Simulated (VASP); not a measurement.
# Si6Sn in VASP: a series of runs

Si6Sn is run at these levels: PBE; tasks: single point.

Program: VASP 6.6.1. These are calculated values, not measurements. Logs are shortened: lines on timing, memory, paths and dates and some standing lists are left out, and cuts for length are marked.

## (1) The cell of the first run

Symmetry: Immm, No. 71, orthorhombic system. Conventional cell: a = 5.104 Å, b = 6.883 Å, c = 10.132 Å, α = 90.00°, β = 90.00°, γ = 90.00°. Si (site symmetry mm2) has 1 Si at 2.26 Å and 1 Sn at 2.80 Å within 3.0 Å. Si (site symmetry m2m) has 2 Si at 2.28 to 2.30 Å and 2 Sn at 2.79 Å within 3.0 Å. Within 3.5 Å of Si (site symmetry mmm) lie 10 Si at 2.55 to 3.44 Å and 2 Sn at 3.44 Å. Si (site symmetry mmm) has 6 Si at 2.26 to 2.55 Å within 3.0 Å. Sn (site symmetry mmm) has 8 Si at 2.79 to 3.44 Å within 3.7 Å.

The cell was generated, and may not be a known phase.

## (2) Single point, PBE

The input, INCAR:

```
SYSTEM = Si6Sn
PREC = Accurate
ENCUT = 500
EDIFF = 1E-6
ISMEAR = 0
SIGMA = 0.2
LREAL = .FALSE.
LASPH = .TRUE.
NELM = 120
ALGO = Normal
ISIF = 2
LWAVE = .FALSE.
LCHARG = .FALSE.
GGA = PE
NBANDS = 28
GGA_COMPAT = .FALSE.
```

The input, KPOINTS:

```
Automatic mesh
0
G
  5 5 5
  0 0 0
```

The input, POSCAR:

```
Si6Sn
1.0
   -2.5517768280      3.4415375140      5.0660014083
    2.5517768280     -3.4415375140      5.0660014083
    2.5517768280      3.4415375140     -5.0660014083
Si Sn
6 1
Direct
    0.7767510065      0.2767510065      0.5000000000
    0.2232489935      0.7232489935      0.5000000000
    0.3345560709      0.5000000000      0.8345560709
    0.6654439291      0.5000000000      0.1654439291
    0.0000000000      0.0000000000      0.0000000000
    0.0000000000      0.5000000000      0.5000000000
    0.5000000000      0.0000000000      0.5000000000
```

Potentials or basis: VASP PAW PBE potentials, release 64 (Si, Sn_d).

The run is started by

```bash
$ cat potpaw_PBE.64/Si/POTCAR potpaw_PBE.64/Sn_d/POTCAR > POTCAR
$ mpirun -np 1 vasp_std > vasp.out
```

OUTCAR:

```text
SYSTEM = Si6Sn
   PREC = Accurate
   ENCUT = 500
   EDIFF = 1E-6
   ISMEAR = 0
   LREAL = .FALSE.
   LASPH = .TRUE.
   NELM = 120
   ISIF = 2
   GGA = PE

 ion  position               nearest neighbor table
   1  0.777  0.277  0.500-   6 2.26   7 2.80
   2  0.223  0.723  0.500-   6 2.26   7 2.80
   3  0.335  0.500  0.835-   4 2.28   6 2.30   7 2.79   7 2.79
   4  0.665  0.500  0.165-   3 2.28   6 2.30   7 2.79   7 2.79
   5  0.000  0.000  0.000-   6 2.55   6 2.55   7 3.44   7 3.44
   6  0.000  0.500  0.500-   1 2.26   2 2.26   3 2.30   4 2.30   5 2.55   5 2.55
   7  0.500  0.000  0.500-   4 2.79   3 2.79   4 2.79   3 2.79   2 2.80   1 2.80   5 3.44   5 3.44

  LATTYP: Found a body centered orthorhombic cell.
 ALAT       =     5.1035536560
 B/A-ratio  =     1.3486827987
 C/A-ratio  =     1.9852838825

  Lattice vectors:

 A1 = (  -2.5517768280,   3.4415375140,   5.0660014083)
 A2 = (   2.5517768280,  -3.4415375140,   5.0660014083)
 A3 = (   2.5517768280,   3.4415375140,  -5.0660014083)

Analysis of symmetry for initial positions (statically):
=====================================================================
 Subroutine PRICEL returns:
 Original cell was already a primitive cell.

 Routine SETGRP: Setting up the symmetry group for a
 body centered orthorhombic supercell.

 Subroutine GETGRP returns: Found  8 space group operations
 (whereof  8 operations were pure point group operations)
 out of a pool of  8 trial point group operations.

The static configuration has the point symmetry D_2h.

Analysis of symmetry for dynamics (positions and initial velocities):
=====================================================================
 Subroutine PRICEL returns:
 Original cell was already a primitive cell.

 Routine SETGRP: Setting up the symmetry group for a
 body centered orthorhombic supercell.

 Subroutine GETGRP returns: Found  8 space group operations
 (whereof  8 operations were pure point group operations)
 out of a pool of  8 trial point group operations.

The dynamic configuration has the point symmetry D_2h.

 Subroutine INISYM returns: Found  8 space group operations
 (whereof  8 operations are pure point group operations),
 and found     1 'primitive' translations

----------------------------------------------------------------------------------------

                                     Primitive cell

  volume of cell :     177.9592

  direct lattice vectors                    reciprocal lattice vectors
    -2.551776828  3.441537514  5.066001408     0.000000000  0.145283902  0.098697170
     2.551776828 -3.441537514  5.066001408     0.195941900  0.000000000  0.098697170
     2.551776828  3.441537514 -5.066001408     0.195941900  0.145283902  0.000000000

  length of vectors
     6.634765686  6.634765686  6.634765686     0.175637535  0.219395441  0.243927531

  position of ions in fractional coordinates (direct lattice)
     0.776751006  0.276751006  0.500000000
     0.223248994  0.723248994  0.500000000
     0.334556071  0.500000000  0.834556071
     0.665443929  0.500000000  0.165443929
     0.000000000  0.000000000  0.000000000
     0.000000000  0.500000000  0.500000000
     0.500000000  0.000000000  0.500000000

  ion indices of the primitive-cell ions
   primitive index   ion index
                 1           1
                 2           2
                 3           3
                 4           4
                 5           5
                 6           6
                 7           7

----------------------------------------------------------------------------------------

 KPOINTS: Automatic mesh

Automatic generation of k-mesh.
 Grid dimensions read from file:
 generate k-points for:    5    5    5

 Generating k-lattice:

  Cartesian coordinates                     Fractional coordinates (reciprocal lattice)
     0.000000000  0.029056780  0.019739434     0.200000000 -0.000000000  0.000000000
     0.039188380  0.000000000  0.019739434    -0.000000000  0.200000000  0.000000000
     0.039188380  0.029056780  0.000000000     0.000000000  0.000000000  0.200000000

  Length of vectors
     0.035127507  0.043879088  0.048785506

  Shift w.r.t. Gamma in fractional coordinates (k-lattice)
     0.000000000  0.000000000  0.000000000

 Subroutine IBZKPT returns following result:
 ===========================================

 Found     27 irreducible k-points:

 Following reciprocal coordinates:
            Coordinates               Weight
  0.000000  0.000000  0.000000      1.000000
  0.200000  0.000000 -0.000000      4.000000
  0.400000  0.000000 -0.000000      4.000000
  0.000000  0.200000 -0.000000      4.000000
  0.200000  0.200000 -0.000000      8.000000
  0.400000  0.200000  0.000000      8.000000
[... 16 lines left out ...]
 -0.400000 -0.200000  0.200000      4.000000
 -0.200000 -0.200000  0.200000      2.000000
 [... further k-points ...]
   k-points           NKPTS =     27   k-points in BZ     NKDIM =     27   number of bands    NBANDS=     28
   number of dos      NEDOS =    301   number of ions     NIONS =      7
   total plane-waves  NPLWV = 110592
   dimension x,y,z NGX =    48 NGY =   48 NGZ =   48
   dimension x,y,z NGXF=    96 NGYF=   96 NGZF=   96
   ions per type =               6   1
   NGX,Y,Z   is equivalent  to a cutoff of  12.03, 12.03, 12.03 a.u.
   NGXF,Y,Z  is equivalent  to a cutoff of  24.05, 24.05, 24.05 a.u.
 SYSTEM =  Si6Sn
   PREC   = accura    normal or accurate (medium, high low for compatibility)
   ISTART =      0    job   : 0-new  1-cont  2-samecut
   ICHARG =      2    charge: 1-file 2-atom 10-const
   ISPIN  =      1    spin polarized calculation?
   LNONCOLLINEAR =      F non collinear calculations
   LSORBIT =      F    spin-orbit coupling
   LASPH  =      T    aspherical Exc in radial PAW
   ENCUT  =  500.0 eV  36.75 Ry    6.06 a.u.  12.10 12.10 12.10*2*pi/ulx,y,z
   NELM   =    120;   NELMIN=  2; NELMDL= -5     # of ELM steps
   EDIFF  = 0.1E-05   stopping-criterion for ELM
   LREAL  =      F    real-space projection
   EDIFFG = 0.1E-04   stopping-criterion for IOM
   NSW    =      0    number of steps for IOM
   IBRION =     -1    ionic relax: 0-MD 1-quasi-New 2-CG
   NFREE  =      0    steps in history (QN), initial steepest desc. (CG)
   ISIF   =      2    stress and relaxation
   ISYM   =      2    0-nonsym 1-usesym 2-fastsym
   POTIM  = 0.5000    time-step for ionic-motion
   TEBEG  =    0.0;   TEEND  =   0.0 temperature during run
   PSTRESS=    0.0 pullay stress
   NELECT =      38.0000    total number of electrons
   NUPDOWN=      -1.0000    fix difference up-down
   EMIN   =  10.00;   EMAX   =-10.00  energy-range for DOS
   EFERMI =   0.00;   METHOD = LEGACY
   ISMEAR =     0;   SIGMA  =   0.20  broadening in eV -4-tet -1-fermi 0-gaus
   EFERMI_NEDOS =   21; number of points for ismear=-14 and -15
   IALGO  =     38    algorithm
   IMIX   =      4    mixing-type and parameters
     AMIX     =   0.40;   BMIX     =  1.00
     AMIX_MAG =   1.60;   BMIX_MAG =  1.00
  volume/ion in A,a.u.               =      25.42       171.56
  Fermi-wavevector in a.u.,A,eV,Ry     =   0.978504  1.849104 13.027167  0.957470
  Thomas-Fermi vector in A             =   2.109284
   LORBIT       =      0    0 simple, 1 ext, 2 COOP (PROOUT), +10 PAW based schemes
   GGA     = PE    functional components
   LHFCALC =     F    Hartree Fock is set to
   AEXX    =    0.0000 exact exchange contribution
   IVDW    =     0    specifies the selected vdW correction
   LEPSILON=     F    determine dielectric tensor
   LRPA    =     F    only Hartree local field effects (RPA)
 non-spin polarized calculation
 Gauss-broadening in eV      SIGMA  =   0.20
  energy-cutoff  :      500.00
  volume of cell :      177.96
 maximum number of plane-waves:      4550
   NGX = 25   NGY = 25   NGZ = 25

 number of electron      38.0000003 magnetization

 Free energy of the ion-electron system (eV)
  ---------------------------------------------------
  ext. energy  EPLUGINS =         0.00000000
  ---------------------------------------------------
  free energy    TOTEN  =       -28.49343779 eV

  energy without entropy =      -28.40844725  energy(sigma->0) =      -28.45094252

 E-fermi :   4.6587     XC(G=0):  -8.8679

 val. band max:        4.6506598596   @ k =  -0.4000  -0.4000   0.4000
 cond. band min:       4.6679807501   @ k =  -0.4000  -0.2000   0.2000
 fundamental gap:      0.0173208905
 Fermi energy:         4.6586837672

 k-point     1 :       0.0000    0.0000    0.0000
  band No.  band energies     occupation
      1     -16.9092      2.00000
      2     -16.8417      2.00000
      3     -16.8409      2.00000
      4     -16.8221      2.00000
      5     -16.8218      2.00000
      6      -7.2567      2.00000
[... 20 lines left out ...]
     27       8.2714      0.00000
     28       8.4095      0.00000

 k-point     2 :       0.2000    0.0000   -0.0000
  band No.  band energies     occupation
      1     -16.9092      2.00000
      2     -16.8417      2.00000
      3     -16.8409      2.00000
      4     -16.8221      2.00000
      5     -16.8218      2.00000
      6      -7.1274      2.00000
[... 20 lines left out ...]
     27       8.2948      0.00000
     28       9.2257      0.00000

 k-point     3 :       0.4000    0.0000   -0.0000
  band No.  band energies     occupation
      1     -16.9092      2.00000
      2     -16.8417      2.00000
      3     -16.8409      2.00000
      4     -16.8220      2.00000
      5     -16.8218      2.00000
      6      -6.7857      2.00000
[... 20 lines left out ...]
     27       7.5332      0.00000
     28       8.3901      0.00000

 k-point     4 :       0.0000    0.2000   -0.0000
  band No.  band energies     occupation
      1     -16.9069      2.00000
      2     -16.8424      2.00000
      3     -16.8412      2.00000
      4     -16.8218      2.00000
      5     -16.8213      2.00000
      6      -7.0766      2.00000
[... 578 lines left out ...]
     27       7.4091      0.00000
     28       8.3355      0.00000

 k-point    23 :      -0.4000   -0.2000    0.2000
  band No.  band energies     occupation
      1     -16.9092      2.00000
      2     -16.8417      2.00000
      3     -16.8409      2.00000
      4     -16.8221      2.00000
      5     -16.8218      2.00000
      6      -6.9576      2.00000
[... 20 lines left out ...]
     27       7.4174      0.00000
     28       9.3419      0.00000

 k-point    24 :      -0.2000   -0.2000    0.2000
  band No.  band energies     occupation
      1     -16.9092      2.00000
      2     -16.8417      2.00000
      3     -16.8409      2.00000
      4     -16.8221      2.00000
      5     -16.8218      2.00000
      6      -7.1568      2.00000
[... 20 lines left out ...]
     27       8.1046      0.00000
     28      10.2861      0.00000

 [... further k-points ...]
[... 5 lines left out ...]
  --------------------------------------------------------------------------------------
  -------------------------------------------------------------------------------------
  Total        0.0703599      0.5590517     -0.1637639      0.0000000      0.0000000      0.0000000
  in kB        0.6334543      5.0331751     -1.4743758      0.0000000      0.0000000      0.0000000
  external PRESSURE =       1.3974179 kB  Pullay stress =       0.0000000 kB

 VOLUME and BASIS-vectors are now :
 -----------------------------------------------------------------------------
  energy-cutoff  :      500.00
  volume of cell :      177.96
      direct lattice vectors                 reciprocal lattice vectors
    -2.551776828  3.441537514  5.066001408     0.000000000  0.145283902  0.098697170
     2.551776828 -3.441537514  5.066001408     0.195941900  0.000000000  0.098697170
     2.551776828  3.441537514 -5.066001408     0.195941900  0.145283902  0.000000000

 POSITION                                       TOTAL-FORCE (eV/Angst)
 -----------------------------------------------------------------------------------
     -0.00000      3.44154      2.80404         0.000000     -0.000000      0.000020
      2.55178      0.00000      2.26196        -0.000000     -0.000000     -0.000020
      2.55178      2.30277      0.00000         0.000000     -0.062112      0.000000
     -0.00000      1.13876      5.06600        -0.000000      0.062112     -0.000000
      0.00000      0.00000      0.00000        -0.000000     -0.000000     -0.000000
      2.55178      0.00000      0.00000        -0.000000     -0.000000     -0.000000
      0.00000      3.44154      0.00000        -0.000000     -0.000000     -0.000000
 -----------------------------------------------------------------------------------
    total drift:                               -0.000000     -0.000000      0.000000

  FREE ENERGIE OF THE ION-ELECTRON SYSTEM (eV)
  ---------------------------------------------------
  free  energy   TOTEN  =       -28.4934377949 eV

  energy  without entropy=      -28.4084472504  energy(sigma->0) =      -28.45094252
```

Wall time 2.2 min (1 thread of Intel Xeon 8481C, shared host); peak memory 0.37 GiB.

Results:

```yaml
Free_energy: -28.4934 eV
Pressure: 0.1 GPa
Largest_force: 0.062 eV/Å
Band_gap_on_the_k_mesh: zero (bands 19 and 20 overlap by 0.78 eV)
```

Forces on the atoms (eV/Å):
```
Si   0.000  0.000  0.000
Si   0.000  0.000  0.000
Si   0.000 -0.062  0.000
Si   0.000  0.062  0.000
Si   0.000  0.000  0.000
Si   0.000  0.000  0.000
Sn   0.000  0.000  0.000
```

Caveat: semilocal functionals underestimate gaps, and a narrow one can read as zero; spin-orbit coupling is left out, which moves the levels of the heavy elements.

## (3) Single point, PBE

This run uses another cell than the first one, of 17.81 Å³/atom.

The input, INCAR:

```
  ALGO = Normal
  EDIFF = 1E-6
  ENCUT = 500
  GGA = PE
  GGA_COMPAT = F
  ISIF = 2
  ISMEAR = 0
  LASPH = T
  LCHARG = F
  LREAL = F
  LWAVE = F
  NBANDS = 28
  NELM = 120
  PREC = Accurate
  SIGMA = 0.2
```

The input, KPOINTS:

```
k-points
0
Gamma
  4 4 3
```

The input, POSCAR:

```
Si6Sn
1.0
    5.3280605167     -2.5376878787     -0.2821505959
    5.3280605167      2.5376878787     -0.2821505959
   -2.2361996450      0.0000000000      4.7285770237
Si Sn
6 1
Direct
    0.0000000000      0.5000000000      0.0000000000
    0.5000000000      0.0000000000      0.0000000000
    0.7610189727      0.2389810273      0.5000000000
    0.2389810273      0.7610189727      0.5000000000
    0.0000000000      0.5000000000      0.5000000000
    0.5000000000      0.0000000000      0.5000000000
    0.5000000000      0.5000000000      0.0000000000
```

Potentials or basis: VASP PAW PBE potentials, release 64 (Si, Sn_d).

The run is started by

```bash
$ cat potpaw_PBE.64/Si/POTCAR potpaw_PBE.64/Sn_d/POTCAR > POTCAR
$ mpirun -np 1 vasp_std > vasp.out
```

Run time: 76 s. Hardware: 1 thread of Intel Xeon 8481C, shared host; peak memory 0.31 GiB.

Results (log left out):

```
Free energy            : -33.5268 eV
Pressure               : -0.1 GPa
Largest force          : 0.026 eV/Å
Band gap on the k mesh : zero (bands 19 and 20 overlap by 1.37 eV)
```

Forces on the atoms (eV/Å):
```
Si   0.000  0.000  0.000
Si   0.000  0.000  0.000
Si   0.000 -0.026  0.000
Si   0.000  0.026  0.000
Si   0.000  0.000  0.000
Si   0.000  0.000  0.000
Sn   0.000  0.000  0.000
```

Stress tensor (GPa, compression positive):
```
 0.29  0.00  0.09
 0.00 -0.27  0.00
 0.09  0.00 -0.31
```

Levels at points of the mesh, in eV from the Fermi level:
```
           k point  band 17  band 18  band 19  band 20  band 21  band 22
(0.00, 0.00, 0.00)    -2.69    -2.64    -2.32     1.88     2.59     3.07
(0.50, 0.00, 0.00)    -2.00    -0.82    -0.67    -0.10     0.26     2.49
(0.50, 0.50, 0.00)    -1.73    -1.67    -1.09    -0.91    -0.78    -0.56
```

Caveat: the k points lie up to 0.42 Å⁻¹ apart, too coarse for converged energies and pressures of a metal; spin-orbit coupling is left out, which moves the levels of the heavy elements.

The gap in the log of VASP goes by the Fermi energy; the results here count the filled bands.